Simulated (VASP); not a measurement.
# ScTiTe3 (P-6m2) in VASP: notebook

The runs below take ScTiTe3 through single point, with PBE.

Everything below comes from runs of VASP 6.6.1. Logs are shortened: lines on timing, memory, paths and dates and some standing lists are left out, and cuts for length are marked.

## Step 1: The cell of the first run

The structure is hexagonal, space group P-6m2 (No. 187). The conventional cell has a = 4.500 Å, b = 4.500 Å, c = 8.981 Å, α = 90.00°, β = 90.00°, γ = 120.00°. Sc (site symmetry -6m2) has 3 Te at 2.60 Å within 3.4 Å. Ti (site symmetry -6m2) has 6 Te at 3.05 Å within 4.0 Å. Within 4.0 Å of Te (site symmetry 3m) lie 3 Ti at 3.05 Å and 4 Te at 3.21 to 3.88 Å and 3 Sc at 3.88 Å. Within 3.4 Å of Te (site symmetry -6m2) lie 3 Sc at 2.60 Å.

The cell was generated, and may not be a known phase.

## Step 2: Single point, PBE

Contents of INCAR:

```
ALGO = Normal
EDIFF = 1E-6
ENCUT = 500
GGA = PE
GGA_COMPAT = False
ISIF = 2
ISMEAR = 0
LASPH = True
LCHARG = True
LELF = True
LREAL = False
LVHAR = True
LWAVE = False
NBANDS = 28
NELM = 120
PREC = Accurate
SIGMA = 0.2
```

Contents of KPOINTS:

```
k-points
0
Gamma
  4 4 3
```

Contents of POSCAR:

```
ScTiTe3
1.0
    4.4995870976      0.0000000000      0.0000000000
   -2.2497935488      3.8967567330      0.0000000000
    0.0000000000      0.0000000000      8.9805386726
Sc Ti Te
1 1 3
Direct
    0.3333333333      0.6666666667      0.5000000000
    0.6666666667      0.3333333333      0.0000000000
    0.0000000000      0.0000000000      0.8213508574
    0.0000000000      0.0000000000      0.1786491426
    0.6666666667      0.3333333333      0.5000000000
```

Potentials or basis: VASP PAW PBE potentials, release 64 (Sc_sv, Ti_sv, Te).

Started as:

```bash
$ cat potpaw_PBE.64/Sc_sv/POTCAR potpaw_PBE.64/Ti_sv/POTCAR potpaw_PBE.64/Te/POTCAR > POTCAR
$ mpirun -np 1 vasp_std > vasp.out
```

OUTCAR:

```text
EDIFF = 1E-6
   ENCUT = 500
   GGA = PE
   ISIF = 2
   ISMEAR = 0
   LASPH = True
   LREAL = False
   NELM = 120
   PREC = Accurate

 ion  position               nearest neighbor table
   1  0.333  0.667  0.500-   5 2.60   5 2.60   5 2.60
   2  0.667  0.333  0.000-   3 3.05   4 3.05   3 3.05   4 3.05   3 3.05   4 3.05
   3  0.000  0.000  0.821-   2 3.05   2 3.05   2 3.05   4 3.21
   4  0.000  0.000  0.179-   2 3.05   2 3.05   2 3.05   3 3.21
   5  0.667  0.333  0.500-   1 2.60   1 2.60   1 2.60

  LATTYP: Found a hexagonal cell.
 ALAT       =     4.4995870976
 C/A-ratio  =     1.9958583927

  Lattice vectors:

 A1 = (   4.4995870976,   0.0000000000,   0.0000000000)
 A2 = (  -2.2497935488,   3.8967567330,   0.0000000000)
 A3 = (   0.0000000000,   0.0000000000,   8.9805386726)

Analysis of symmetry for initial positions (statically):
=====================================================================
 Subroutine PRICEL returns:
 Original cell was already a primitive cell.

 Routine SETGRP: Setting up the symmetry group for a
 hexagonal supercell.

 Subroutine GETGRP returns: Found 12 space group operations
 (whereof 12 operations were pure point group operations)
 out of a pool of 24 trial point group operations.

The static configuration has the point symmetry D_3h.

Analysis of symmetry for dynamics (positions and initial velocities):
=====================================================================
 Subroutine PRICEL returns:
 Original cell was already a primitive cell.

 Routine SETGRP: Setting up the symmetry group for a
 hexagonal supercell.

 Subroutine GETGRP returns: Found 12 space group operations
 (whereof 12 operations were pure point group operations)
 out of a pool of 24 trial point group operations.

The dynamic configuration has the point symmetry D_3h.

 Subroutine INISYM returns: Found 12 space group operations
 (whereof 12 operations are pure point group operations),
 and found     1 'primitive' translations

----------------------------------------------------------------------------------------

                                     Primitive cell

  volume of cell :     157.4629

  direct lattice vectors                    reciprocal lattice vectors
     4.499587098  0.000000000  0.000000000     0.222242614  0.128311833  0.000000000
    -2.249793549  3.896756733  0.000000000     0.000000000  0.256623666  0.000000000
     0.000000000  0.000000000  8.980538673     0.000000000  0.000000000  0.111351895

  length of vectors
     4.499587098  4.499587098  8.980538673     0.256623666  0.256623666  0.111351895

  position of ions in fractional coordinates (direct lattice)
     0.333333333  0.666666667  0.500000000
     0.666666667  0.333333333  0.000000000
     0.000000000  0.000000000  0.821350857
     0.000000000  0.000000000  0.178649143
     0.666666667  0.333333333  0.500000000

  ion indices of the primitive-cell ions
   primitive index   ion index
                 1           1
                 2           2
                 3           3
                 4           4
                 5           5

----------------------------------------------------------------------------------------

 KPOINTS: k-points

Automatic generation of k-mesh.
 Grid dimensions read from file:
 generate k-points for:    4    4    3

 Generating k-lattice:

  Cartesian coordinates                     Fractional coordinates (reciprocal lattice)
     0.055560654  0.032077958  0.000000000     0.250000000  0.000000000  0.000000000
     0.000000000  0.064155917  0.000000000     0.000000000  0.250000000  0.000000000
     0.000000000  0.000000000  0.037117298     0.000000000  0.000000000  0.333333333

  Length of vectors
     0.064155917  0.064155917  0.037117298

  Shift w.r.t. Gamma in fractional coordinates (k-lattice)
     0.000000000  0.000000000  0.000000000

 Subroutine IBZKPT returns following result:
 ===========================================

 Found      8 irreducible k-points:

 Following reciprocal coordinates:
            Coordinates               Weight
  0.000000  0.000000  0.000000      1.000000
  0.250000  0.000000  0.000000      6.000000
  0.500000  0.000000  0.000000      3.000000
  0.250000  0.250000  0.000000      6.000000
  0.000000  0.000000  0.333333      2.000000
  0.250000  0.000000  0.333333     12.000000
  0.500000  0.000000  0.333333      6.000000
  0.250000  0.250000  0.333333     12.000000
   k-points           NKPTS =      8   k-points in BZ     NKDIM =      8   number of bands    NBANDS=     28
   number of dos      NEDOS =    301   number of ions     NIONS =      5
   total plane-waves  NPLWV =  90720
   dimension x,y,z NGX =    36 NGY =   36 NGZ =   70
   dimension x,y,z NGXF=    72 NGYF=   72 NGZF=  140
   ions per type =               1   1   3
   NGX,Y,Z   is equivalent  to a cutoff of  13.30, 13.30, 12.96 a.u.
   NGXF,Y,Z  is equivalent  to a cutoff of  26.60, 26.60, 25.92 a.u.
 SYSTEM =  unknown system
   PREC   = accura    normal or accurate (medium, high low for compatibility)
   ISTART =      0    job   : 0-new  1-cont  2-samecut
   ICHARG =      2    charge: 1-file 2-atom 10-const
   ISPIN  =      1    spin polarized calculation?
   LNONCOLLINEAR =      F non collinear calculations
   LSORBIT =      F    spin-orbit coupling
   LASPH  =      T    aspherical Exc in radial PAW
   ENCUT  =  500.0 eV  36.75 Ry    6.06 a.u.   8.20  8.20 16.37*2*pi/ulx,y,z
   NELM   =    120;   NELMIN=  2; NELMDL= -5     # of ELM steps
   EDIFF  = 0.1E-05   stopping-criterion for ELM
   LREAL  =      F    real-space projection
   EDIFFG = 0.1E-04   stopping-criterion for IOM
   NSW    =      0    number of steps for IOM
   IBRION =     -1    ionic relax: 0-MD 1-quasi-New 2-CG
   NFREE  =      0    steps in history (QN), initial steepest desc. (CG)
   ISIF   =      2    stress and relaxation
   ISYM   =      2    0-nonsym 1-usesym 2-fastsym
   POTIM  = 0.5000    time-step for ionic-motion
   TEBEG  =    0.0;   TEEND  =   0.0 temperature during run
   PSTRESS=    0.0 pullay stress
   NELECT =      41.0000    total number of electrons
   NUPDOWN=      -1.0000    fix difference up-down
   EMIN   =  10.00;   EMAX   =-10.00  energy-range for DOS
   EFERMI =   0.00;   METHOD = LEGACY
   ISMEAR =     0;   SIGMA  =   0.20  broadening in eV -4-tet -1-fermi 0-gaus
   EFERMI_NEDOS =   21; number of points for ismear=-14 and -15
   IALGO  =     38    algorithm
   IMIX   =      4    mixing-type and parameters
     AMIX     =   0.40;   BMIX     =  1.00
     AMIX_MAG =   1.60;   BMIX_MAG =  1.00
  volume/ion in A,a.u.               =      31.49       212.52
  Fermi-wavevector in a.u.,A,eV,Ry     =   1.045386  1.975493 14.868880  1.092832
  Thomas-Fermi vector in A             =   2.180179
   LORBIT       =      0    0 simple, 1 ext, 2 COOP (PROOUT), +10 PAW based schemes
   GGA     = PE    functional components
   LHFCALC =     F    Hartree Fock is set to
   AEXX    =    0.0000 exact exchange contribution
   IVDW    =     0    specifies the selected vdW correction
   LEPSILON=     F    determine dielectric tensor
   LRPA    =     F    only Hartree local field effects (RPA)
 non-spin polarized calculation
 Gauss-broadening in eV      SIGMA  =   0.20
  energy-cutoff  :      500.00
  volume of cell :      157.46
 maximum number of plane-waves:      4018
 NGX is ok and might be reduce to    36

 number of electron      41.0000010 magnetization

 Free energy of the ion-electron system (eV)
  ---------------------------------------------------
  ext. energy  EPLUGINS =         0.00000000
  ---------------------------------------------------
  free energy    TOTEN  =       -24.89914031 eV

  energy without entropy =      -24.78763855  energy(sigma->0) =      -24.84338943

 E-fermi :   5.4158     XC(G=0):  -9.0389

 val. band max:        5.3749798141   @ k =   0.2500   0.2500   0.3333
 cond. band min:       5.4575055433   @ k =   0.2500   0.0000   0.0000
 fundamental gap:      0.0825257292
 Fermi energy:         5.4158142628

 k-point     1 :       0.0000    0.0000    0.0000
  band No.  band energies     occupation
      1     -52.5132      2.00000
      2     -45.2310      2.00000
      3     -28.7681      2.00000
      4     -28.7681      2.00000
      5     -28.7263      2.00000
      6     -23.9877      2.00000
[... 20 lines left out ...]
     27       6.6138      0.00000
     28       6.6138      0.00000

 k-point     2 :       0.2500    0.0000    0.0000
  band No.  band energies     occupation
      1     -52.5131      2.00000
      2     -45.2303      2.00000
      3     -28.7704      2.00000
      4     -28.7687      2.00000
      5     -28.7259      2.00000
      6     -23.9867      2.00000
[... 20 lines left out ...]
     27       6.8203      0.00000
     28       6.9565      0.00000

 k-point     3 :       0.5000    0.0000    0.0000
  band No.  band energies     occupation
      1     -52.5130      2.00000
      2     -45.2296      2.00000
      3     -28.7728      2.00000
      4     -28.7692      2.00000
      5     -28.7254      2.00000
      6     -23.9857      2.00000
[... 20 lines left out ...]
     27       6.5881      0.00000
     28       6.9380      0.00000

 k-point     4 :       0.2500    0.2500    0.0000
  band No.  band energies     occupation
      1     -52.5130      2.00000
      2     -45.2296      2.00000
      3     -28.7720      2.00000
      4     -28.7700      2.00000
      5     -28.7254      2.00000
      6     -23.9857      2.00000
[... 20 lines left out ...]
     27       6.5371      0.00000
     28       6.7969      0.00000

 k-point     5 :       0.0000    0.0000    0.3333
  band No.  band energies     occupation
      1     -52.5132      2.00000
      2     -45.2310      2.00000
      3     -28.7681      2.00000
      4     -28.7681      2.00000
      5     -28.7263      2.00000
      6     -23.9877      2.00000
[... 20 lines left out ...]
     27       6.6257      0.00000
     28       6.6257      0.00000

 k-point     6 :       0.2500    0.0000    0.3333
  band No.  band energies     occupation
      1     -52.5131      2.00000
      2     -45.2303      2.00000
      3     -28.7704      2.00000
      4     -28.7687      2.00000
      5     -28.7259      2.00000
      6     -23.9867      2.00000
[... 20 lines left out ...]
     27       6.7298      0.00000
     28       6.9657      0.00000

 k-point     7 :       0.5000    0.0000    0.3333
  band No.  band energies     occupation
      1     -52.5130      2.00000
      2     -45.2296      2.00000
      3     -28.7728      2.00000
      4     -28.7692      2.00000
      5     -28.7254      2.00000
      6     -23.9857      2.00000
[... 20 lines left out ...]
     27       6.4482      0.00000
     28       7.0109      0.00000

 k-point     8 :       0.2500    0.2500    0.3333
  band No.  band energies     occupation
      1     -52.5130      2.00000
      2     -45.2296      2.00000
      3     -28.7720      2.00000
      4     -28.7699      2.00000
      5     -28.7254      2.00000
      6     -23.9857      2.00000
[... 20 lines left out ...]
     27       6.8235      0.00000
     28       7.0294      0.00000

------------------------ aborting loop because EDIFF is reached ----------------------------------------

  FORCE on cell =-STRESS in cart. coord.  units (eV):
  Direction    XX          YY          ZZ          XY          YZ          ZX
  --------------------------------------------------------------------------------------
  -------------------------------------------------------------------------------------
  Total        0.1138077      0.1138077      0.3068848     -0.0000000      0.0000000      0.0000000
  in kB        1.1579875      1.1579875      3.1225376     -0.0000000      0.0000000      0.0000000
  external PRESSURE =       1.8128376 kB  Pullay stress =       0.0000000 kB

 VOLUME and BASIS-vectors are now :
 -----------------------------------------------------------------------------
  energy-cutoff  :      500.00
  volume of cell :      157.46
      direct lattice vectors                 reciprocal lattice vectors
     4.499587098  0.000000000  0.000000000     0.222242614  0.128311833  0.000000000
    -2.249793549  3.896756733  0.000000000     0.000000000  0.256623666  0.000000000
     0.000000000  0.000000000  8.980538673     0.000000000  0.000000000  0.111351895

 POSITION                                       TOTAL-FORCE (eV/Angst)
 -----------------------------------------------------------------------------------
     -0.00000      2.59784      4.49027         0.000000      0.000000      0.000000
      2.24979      1.29892      0.00000        -0.000000     -0.000000      0.000000
      0.00000      0.00000      7.37617        -0.000000      0.000000      0.014708
      0.00000      0.00000      1.60437        -0.000000      0.000000     -0.014708
      2.24979      1.29892      4.49027        -0.000000     -0.000000      0.000000
 -----------------------------------------------------------------------------------
    total drift:                               -0.000000      0.000000      0.000000

  FREE ENERGIE OF THE ION-ELECTRON SYSTEM (eV)
  ---------------------------------------------------
  free  energy   TOTEN  =       -24.8991403057 eV

  energy  without entropy=      -24.7876385515  energy(sigma->0) =      -24.84338943
```

Wall time 49 s (1 thread of Intel Xeon 8481C, shared host); peak memory 0.3 GiB.

Results:

| Property | Result |
| --- | --- |
| Free energy | -24.8991 eV |
| Pressure | 0.2 GPa |
| Largest force | 0.015 eV/Å |
| Band gap on the k mesh | zero (an odd number of electrons rules out a gap without spin polarisation) |

Forces on the atoms (eV/Å):
```
Sc   0.000  0.000  0.000
Ti   0.000  0.000  0.000
Te   0.000  0.000  0.015
Te   0.000  0.000 -0.015
Te   0.000  0.000  0.000
```

Caveat: the k points lie up to 0.40 Å⁻¹ apart, too coarse for converged energies and pressures of a metal; spin-orbit coupling is left out, which moves the levels of the heavy elements; an odd number of electrons without spin polarisation forces a metal; a magnetic or distorted state may lie lower.

## Step 3: Single point, PBE

This run uses another cell than the first one, of 31.42 Å³/atom.

Contents of INCAR:

```
PREC     = Accurate       # precision mode
ENCUT    = 500            # plane-wave cutoff, eV
EDIFF    = 1E-6           # SCF threshold, eV
ISMEAR   = 0              # smearing method
SIGMA    = 0.2            # smearing width, eV
LREAL    = F              # projectors in reciprocal space
LASPH    = T              # aspherical terms in the spheres
NELM     = 120            # most SCF steps
ALGO     = Normal         # electronic algorithm
ISIF     = 2              # what is computed and relaxed
LWAVE    = F              # write WAVECAR
LCHARG   = F              # write CHGCAR
GGA      = PE             # functional
NBANDS   = 28             # bands
GGA_COMPAT= F
```

Contents of KPOINTS:

```
Automatic mesh
0
Gamma
  4 4 3
```

Contents of POSCAR:

```
ScTiTe3
1.0
    4.5019559376      0.0000000026      0.0000000000
   -2.2509779711      3.8988082074      0.0000000000
    0.0000000000      0.0000000000      8.9503734529
Sc Ti Te
1 1 3
Direct
    0.3333333333      0.6666666667      0.0000000000
    0.0000000000      0.0000000000      0.5000000000
    0.6666666667      0.3333333333      0.3210163544
    0.6666666667      0.3333333333      0.6789836456
    0.0000000000      0.0000000000      0.0000000000
```

Potentials or basis: VASP PAW PBE potentials, release 64 (Sc_sv, Ti_sv, Te).

Started as:

```bash
$ cat potpaw_PBE.64/Sc_sv/POTCAR potpaw_PBE.64/Ti_sv/POTCAR potpaw_PBE.64/Te/POTCAR > POTCAR
$ mpirun -np 1 vasp_std > vasp.out
```

It used 68 s of CPU time on 1 thread of Intel(R) Xeon(R) Processor (Emerald Rapids), with other jobs on the host.

It converged, with:

* Free energy: -24.8979 eV
* Pressure: 0.2 GPa
* Largest force: 0.005 eV/Å
* Band gap on the k mesh: zero (an odd number of electrons rules out a gap without spin polarisation)

Forces in eV/Å, atoms in the order of the input:
```
Sc   0.000  0.000  0.000
Ti   0.000  0.000  0.000
Te   0.000  0.000  0.005
Te   0.000  0.000 -0.005
Te   0.000  0.000  0.000
```

Stress tensor (GPa, compression positive):
```
0.10 0.00 0.00
0.00 0.10 0.00
0.00 0.00 0.44
```

Levels at points of the mesh, in eV from the Fermi level:
```tsv
k point	band 18	band 19	band 20	band 21	band 22	band 23
(0.00, 0.00, 0.00)	-1.38	-1.38	0.28	0.45	0.45	0.68
(0.50, 0.00, 0.00)	-2.07	-1.94	-0.84	-0.12	0.27	0.44
```

Caveat: the k points lie up to 0.40 Å⁻¹ apart, too coarse for converged energies and pressures of a metal; spin-orbit coupling is left out, which moves the levels of the heavy elements; an odd number of electrons without spin polarisation forces a metal; a magnetic or distorted state may lie lower.

The gap in the log of VASP goes by the Fermi energy; the results here count the filled bands.